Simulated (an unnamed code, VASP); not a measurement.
SrLi2SnS4 in VASP and in the unnamed code

```
Li Sr Sn S
1.0
    -3.37528    3.37528    4.05411
     3.37528   -3.37528    4.05411
     3.37528    3.37528   -4.05411
Li Sr Sn S
2 1 1 4
Direct
  0.25000 0.75000 0.50000
  0.75000 0.25000 0.50000
  0.50000 0.50000 0.00000
  0.00000 0.00000 0.00000
  0.03682 0.03682 0.41523
  0.96318 0.37841 0.00000
  0.62159 0.62159 0.58477
  0.37841 0.96318 0.00000
```

Alike in both runs: task single point; functional r2SCAN; k mesh 4 × 4 × 4; no spin polarisation.

|  | VASP | unnamed code |
| --- | --- | --- |
| version | VASP 6.6.1 | unnamed code |
| potentials or method | VASP PAW PBE potentials, release 64 (Li_sv, Sr_sv, Sn_d, S) | plane waves, PAW |
| plane-wave cutoff (eV) | 520 | 500 |
| occupations | gaussian, width 0.01 eV | fixed |
| valence electrons in the cell | 54 | 54 |

```csv
,VASP,unnamed code,unnamed code less VASP
gap on the k mesh at the Fermi level (eV),2.89,2.88,-0.012
rms of the force components (eV/Å),0.088,0.084,-0.0039
```

VASP's potentials were made for PBE, not for r2SCAN. Atom by atom the forces differ by 0.004 eV/Å (rms over components).

Noted on VASP's run: the cutoff is under 1.25 times that of the potentials, so the pressure is a little rough.

Run times:

|  | VASP | unnamed code |
| --- | --- | --- |
| wall time | not given | 8.7 s |
| run on | 1 core | 2 threads |
| processor | virtual AMD Turin | Arm Neoverse V1 |
| launch command | `mpirun -np 1 vasp_std > vasp.out` | `dft run input.yaml --threads 2 --pin off --max-ram 3686MiB --backend cpu --events-out ev --progress --plain --runs-dir out` |

Each time is that of a single run on a shared host, so it is rough. A run may also have computed things that aren't shown. The unnamed code was a development build. These times show the scale of the cost.
